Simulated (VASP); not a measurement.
# InP (F-43m) in VASP: single point with LDA

Aim: the single point of InP with LDA.

Program: VASP 6.6.1. These are calculated values, not measurements. Logs are shortened: lines on timing, memory, paths and dates and some standing lists are left out, and cuts for length are marked.

## Step 1: The cell of the first run

Symmetry: F-43m, No. 216, cubic system. The conventional cell has a = 5.861 Å, b = 5.861 Å, c = 5.861 Å, α = 90.00°, β = 90.00°, γ = 90.00°. Within 3.3 Å of In (site symmetry -43m) lie 4 P at 2.54 Å. P (site symmetry -43m) has 4 In at 2.54 Å within 3.3 Å.

## Step 2: Single point, LDA

INCAR reads:

```
ALGO = Normal
EDIFF = 1E-6
ENCUT = 500
GGA_COMPAT = F
ISIF = 2
ISMEAR = 0
LASPH = T
LCHARG = F
LREAL = F
LWAVE = F
NBANDS = 16
NELM = 120
PREC = Accurate
SIGMA = 0.01
```

KPOINTS reads:

```
k-points
0
Gamma
  4 4 4
```

POSCAR reads:

```
InP
1.0
    0.0000000000      2.9305000000      2.9305000000
    2.9305000000      0.0000000000      2.9305000000
    2.9305000000      2.9305000000      0.0000000000
In P
1 1
Direct
    0.0000000000      0.0000000000      0.0000000000
    0.7500000000      0.7500000000      0.7500000000
```

Potentials or basis: VASP PAW LDA potentials, release 64 (In_d, P).

Command:

```console
> cat potpaw_LDA.64/In_d/POTCAR potpaw_LDA.64/P/POTCAR > POTCAR
> mpirun -np 1 vasp_std > vasp.out
```

OUTCAR:

```text
EDIFF = 1E-6
   ENCUT = 500
   ISIF = 2
   ISMEAR = 0
   LASPH = T
   LREAL = F
   NELM = 120
   PREC = Accurate

 ion  position               nearest neighbor table
   1  0.000  0.000  0.000-   2 2.54   2 2.54   2 2.54   2 2.54
   2  0.750  0.750  0.750-   1 2.54   1 2.54   1 2.54   1 2.54

  LATTYP: Found a face centered cubic cell.
 ALAT       =     5.8610000000

  Lattice vectors:

 A1 = (   0.0000000000,   2.9305000000,   2.9305000000)
 A2 = (   2.9305000000,   0.0000000000,   2.9305000000)
 A3 = (   2.9305000000,   2.9305000000,   0.0000000000)

Analysis of symmetry for initial positions (statically):
=====================================================================
 Subroutine PRICEL returns:
 Original cell was already a primitive cell.

 Routine SETGRP: Setting up the symmetry group for a
 face centered cubic supercell.

 Subroutine GETGRP returns: Found 24 space group operations
 (whereof 24 operations were pure point group operations)
 out of a pool of 48 trial point group operations.

The static configuration has the point symmetry T_d .

Analysis of symmetry for dynamics (positions and initial velocities):
=====================================================================
 Subroutine PRICEL returns:
 Original cell was already a primitive cell.

 Routine SETGRP: Setting up the symmetry group for a
 face centered cubic supercell.

 Subroutine GETGRP returns: Found 24 space group operations
 (whereof 24 operations were pure point group operations)
 out of a pool of 48 trial point group operations.

The dynamic configuration has the point symmetry T_d .

 Subroutine INISYM returns: Found 24 space group operations
 (whereof 24 operations are pure point group operations),
 and found     1 'primitive' translations

----------------------------------------------------------------------------------------

                                     Primitive cell

  volume of cell :      50.3333

  direct lattice vectors                    reciprocal lattice vectors
     0.000000000  2.930500000  2.930500000    -0.170619348  0.170619348  0.170619348
     2.930500000  0.000000000  2.930500000     0.170619348 -0.170619348  0.170619348
     2.930500000  2.930500000  0.000000000     0.170619348  0.170619348 -0.170619348

  length of vectors
     4.144352845  4.144352845  4.144352845     0.295521380  0.295521380  0.295521380

  position of ions in fractional coordinates (direct lattice)
     0.000000000  0.000000000  0.000000000
     0.750000000  0.750000000  0.750000000

  ion indices of the primitive-cell ions
   primitive index   ion index
                 1           1
                 2           2

----------------------------------------------------------------------------------------

 KPOINTS: k-points

Automatic generation of k-mesh.
 Grid dimensions read from file:
 generate k-points for:    4    4    4

 Generating k-lattice:

  Cartesian coordinates                     Fractional coordinates (reciprocal lattice)
    -0.042654837  0.042654837  0.042654837     0.250000000  0.000000000  0.000000000
     0.042654837 -0.042654837  0.042654837     0.000000000  0.250000000  0.000000000
     0.042654837  0.042654837 -0.042654837     0.000000000  0.000000000  0.250000000

  Length of vectors
     0.073880345  0.073880345  0.073880345

  Shift w.r.t. Gamma in fractional coordinates (k-lattice)
     0.000000000  0.000000000  0.000000000

 Subroutine IBZKPT returns following result:
 ===========================================

 Found      8 irreducible k-points:

 Following reciprocal coordinates:
            Coordinates               Weight
  0.000000  0.000000  0.000000      1.000000
  0.250000  0.000000  0.000000      8.000000
  0.500000  0.000000  0.000000      4.000000
  0.250000  0.250000  0.000000      6.000000
  0.500000  0.250000  0.000000     24.000000
 -0.250000  0.250000  0.000000     12.000000
  0.500000  0.500000  0.000000      3.000000
 -0.250000  0.500000  0.250000      6.000000
   k-points           NKPTS =      8   k-points in BZ     NKDIM =      8   number of bands    NBANDS=     16
   number of dos      NEDOS =    301   number of ions     NIONS =      2
   total plane-waves  NPLWV =  27000
   dimension x,y,z NGX =    30 NGY =   30 NGZ =   30
   dimension x,y,z NGXF=    60 NGYF=   60 NGZF=   60
   ions per type =               1   1
   NGX,Y,Z   is equivalent  to a cutoff of  12.03, 12.03, 12.03 a.u.
   NGXF,Y,Z  is equivalent  to a cutoff of  24.07, 24.07, 24.07 a.u.
 SYSTEM =  unknown system
   PREC   = accura    normal or accurate (medium, high low for compatibility)
   ISTART =      0    job   : 0-new  1-cont  2-samecut
   ICHARG =      2    charge: 1-file 2-atom 10-const
   ISPIN  =      1    spin polarized calculation?
   LNONCOLLINEAR =      F non collinear calculations
   LSORBIT =      F    spin-orbit coupling
   LASPH  =      T    aspherical Exc in radial PAW
   ENCUT  =  500.0 eV  36.75 Ry    6.06 a.u.   7.56  7.56  7.56*2*pi/ulx,y,z
   NELM   =    120;   NELMIN=  2; NELMDL= -5     # of ELM steps
   EDIFF  = 0.1E-05   stopping-criterion for ELM
   LREAL  =      F    real-space projection
   EDIFFG = 0.1E-04   stopping-criterion for IOM
   NSW    =      0    number of steps for IOM
   IBRION =     -1    ionic relax: 0-MD 1-quasi-New 2-CG
   NFREE  =      0    steps in history (QN), initial steepest desc. (CG)
   ISIF   =      2    stress and relaxation
   ISYM   =      2    0-nonsym 1-usesym 2-fastsym
   POTIM  = 0.5000    time-step for ionic-motion
   TEBEG  =    0.0;   TEEND  =   0.0 temperature during run
   PSTRESS=    0.0 pullay stress
   NELECT =      18.0000    total number of electrons
   NUPDOWN=      -1.0000    fix difference up-down
   EMIN   =  10.00;   EMAX   =-10.00  energy-range for DOS
   EFERMI =   0.00;   METHOD = LEGACY
   ISMEAR =     0;   SIGMA  =   0.01  broadening in eV -4-tet -1-fermi 0-gaus
   EFERMI_NEDOS =   21; number of points for ismear=-14 and -15
   IALGO  =     38    algorithm
   IMIX   =      4    mixing-type and parameters
     AMIX     =   0.40;   BMIX     =  1.00
     AMIX_MAG =   1.60;   BMIX_MAG =  1.00
  volume/ion in A,a.u.               =      25.17       169.83
  Fermi-wavevector in a.u.,A,eV,Ry     =   1.162021  2.195901 18.371846  1.350293
  Thomas-Fermi vector in A             =   2.298587
   LORBIT       =      0    0 simple, 1 ext, 2 COOP (PROOUT), +10 PAW based schemes
   GGA     = CA    functional components
   LHFCALC =     F    Hartree Fock is set to
   AEXX    =    0.0000 exact exchange contribution
   IVDW    =     0    specifies the selected vdW correction
   LEPSILON=     F    determine dielectric tensor
   LRPA    =     F    only Hartree local field effects (RPA)
 non-spin polarized calculation
 Gauss-broadening in eV      SIGMA  =   0.01
  energy-cutoff  :      500.00
  volume of cell :       50.33
 maximum number of plane-waves:      1298
   NGX = 15   NGY = 15   NGZ = 15

 number of electron      18.0000009 magnetization

 Free energy of the ion-electron system (eV)
  ---------------------------------------------------
  ext. energy  EPLUGINS =         0.00000000
  ---------------------------------------------------
  free energy    TOTEN  =        -9.54912420 eV

  energy without entropy =       -9.54912420  energy(sigma->0) =       -9.54912420

 E-fermi :   5.1497     XC(G=0):  -9.5994

 val. band max:        5.0564987300   @ k =   0.0000   0.0000   0.0000
 cond. band min:       5.5461429939   @ k =   0.0000   0.0000   0.0000
 fundamental gap:      0.4896442638
 Fermi energy:         5.1496694916

 k-point     1 :       0.0000    0.0000    0.0000
  band No.  band energies     occupation
      1      -9.1825      2.00000
      2      -9.1825      2.00000
      3      -9.1825      2.00000
      4      -9.0300      2.00000
      5      -9.0300      2.00000
      6      -6.4971      2.00000
      7       5.0565      2.00000
      8       5.0565      2.00000
      9       5.0565      2.00000
     10       5.5461      0.00000
     11       8.9836      0.00000
     12       8.9836      0.00000
     13       8.9836      0.00000
     14      13.2985      0.00000
     15      14.4804      0.00000
     16      14.4804      0.00000

 k-point     2 :       0.2500    0.0000    0.0000
  band No.  band energies     occupation
      1      -9.2429      2.00000
      2      -9.1590      2.00000
      3      -9.1590      2.00000
      4      -9.0275      2.00000
      5      -9.0275      2.00000
      6      -5.8131      2.00000
      7       1.5246      2.00000
      8       4.4815      2.00000
      9       4.4815      2.00000
     10       6.6556      0.00000
     11       9.6985      0.00000
     12       9.6985      0.00000
     13      10.2040      0.00000
     14      13.5508      0.00000
     15      13.5508      0.00000
     16      13.9052      0.00000

 k-point     3 :       0.5000    0.0000    0.0000
  band No.  band energies     occupation
      1      -9.2984      2.00000
      2      -9.1435      2.00000
      3      -9.1435      2.00000
      4      -9.0163      2.00000
      5      -9.0163      2.00000
      6      -4.7385      2.00000
      7      -0.8002      2.00000
      8       4.0594      2.00000
      9       4.0594      2.00000
     10       6.3537      0.00000
     11       9.7244      0.00000
     12       9.7244      0.00000
     13      11.9201      0.00000
     14      14.2639      0.00000
     15      15.6334      0.00000
     16      15.6334      0.00000

 k-point     4 :       0.2500    0.2500    0.0000
  band No.  band energies     occupation
      1      -9.2826      2.00000
      2      -9.1310      2.00000
      3      -9.1310      2.00000
      4      -9.0540      2.00000
      5      -9.0122      2.00000
      6      -5.5881      2.00000
      7       1.6316      2.00000
      8       3.6074      2.00000
      9       3.6074      2.00000
     10       7.3448      0.00000
     11       8.0285      0.00000
     12      11.2977      0.00000
     13      11.2977      0.00000
     14      11.8162      0.00000
     15      15.0201      0.00000
     16      16.8971      0.00000

 k-point     5 :       0.5000    0.2500    0.0000
  band No.  band energies     occupation
      1      -9.3210      2.00000
      2      -9.1206      2.00000
      3      -9.1075      2.00000
      4      -9.0509      2.00000
      5      -9.0086      2.00000
      6      -4.4751      2.00000
      7      -0.3859      2.00000
      8       2.2633      2.00000
      9       3.2737      2.00000
     10       7.4306      0.00000
     11       9.3029      0.00000
     12      11.0581      0.00000
     13      11.5960      0.00000
     14      14.2930      0.00000
     15      15.7729      0.00000
     16      16.9172      0.00000

 k-point     6 :      -0.2500    0.2500    0.0000
  band No.  band energies     occupation
      1      -9.2922      2.00000
      2      -9.1370      2.00000
      3      -9.1285      2.00000
      4      -9.0315      2.00000
      5      -9.0251      2.00000
      6      -4.8770      2.00000
      7       0.1839      2.00000
      8       2.1488      2.00000
      9       4.0020      2.00000
     10       7.8974      0.00000
     11       9.9547      0.00000
     12      10.4599      0.00000
     13      10.5595      0.00000
     14      13.0516      0.00000
     15      15.2297      0.00000
     16      16.8061      0.00000

 k-point     7 :       0.5000    0.5000    0.0000
  band No.  band energies     occupation
      1      -9.3643      2.00000
      2      -9.0828      2.00000
      3      -9.0770      2.00000
      4      -9.0770      2.00000
      5      -8.9944      2.00000
      6      -4.0628      2.00000
      7      -0.8327      2.00000
      8       2.6838      2.00000
      9       2.6838      2.00000
     10       6.6123      0.00000
     11       7.1516      0.00000
     12      14.0397      0.00000
     13      14.4637      0.00000
     14      14.4637      0.00000
     15      15.8179      0.00000
     16      16.7822      0.00000

 k-point     8 :      -0.2500    0.5000    0.2500
  band No.  band energies     occupation
      1      -9.3296      2.00000
      2      -9.1229      2.00000
      3      -9.0857      2.00000
      4      -9.0514      2.00000
      5      -9.0148      2.00000
      6      -3.9793      2.00000
      7      -0.6835      2.00000
      8       2.0327      2.00000
      9       2.0590      2.00000
     10       9.2066      0.00000
     11       9.3260      0.00000
     12      10.4287      0.00000
     13      11.0775      0.00000
     14      15.0180      0.00000
     15      16.3004      0.00000
     16      16.8874      0.00000

------------------------ aborting loop because EDIFF is reached ----------------------------------------

  FORCE on cell =-STRESS in cart. coord.  units (eV):
  Direction    XX          YY          ZZ          XY          YZ          ZX
  --------------------------------------------------------------------------------------
  -------------------------------------------------------------------------------------
  Total       -0.3183919     -0.3183919     -0.3183919      0.0000000      0.0000000      0.0000000
  in kB      -10.1348532    -10.1348532    -10.1348532      0.0000000      0.0000000      0.0000000
  external PRESSURE =     -10.1348532 kB  Pullay stress =       0.0000000 kB

 VOLUME and BASIS-vectors are now :
 -----------------------------------------------------------------------------
  energy-cutoff  :      500.00
  volume of cell :       50.33
      direct lattice vectors                 reciprocal lattice vectors
     0.000000000  2.930500000  2.930500000    -0.170619348  0.170619348  0.170619348
     2.930500000  0.000000000  2.930500000     0.170619348 -0.170619348  0.170619348
     2.930500000  2.930500000  0.000000000     0.170619348  0.170619348 -0.170619348

 POSITION                                       TOTAL-FORCE (eV/Angst)
 -----------------------------------------------------------------------------------
      0.00000      0.00000      0.00000        -0.000000      0.000000     -0.000000
      4.39575      4.39575      4.39575         0.000000     -0.000000      0.000000
 -----------------------------------------------------------------------------------
    total drift:                               -0.000000     -0.000000      0.000000

  FREE ENERGIE OF THE ION-ELECTRON SYSTEM (eV)
  ---------------------------------------------------
  free  energy   TOTEN  =        -9.5491241965 eV

  energy  without entropy=       -9.5491241965  energy(sigma->0) =       -9.54912420
```

Wall time 8.4 s (1 thread of Intel Xeon 6975P-C (Granite Rapids), shared host); peak memory 0.14 GiB.

Results:

```yaml
Free_energy: -9.5491 eV
Pressure: -1.0 GPa
Band_gap_on_the_k_mesh: 0.49 eV
```

Caveat: the k points lie up to 0.46 Å⁻¹ apart; semilocal functionals underestimate gaps, and a narrow one can read as zero; spin-orbit coupling is left out, which moves the levels of the heavy elements.
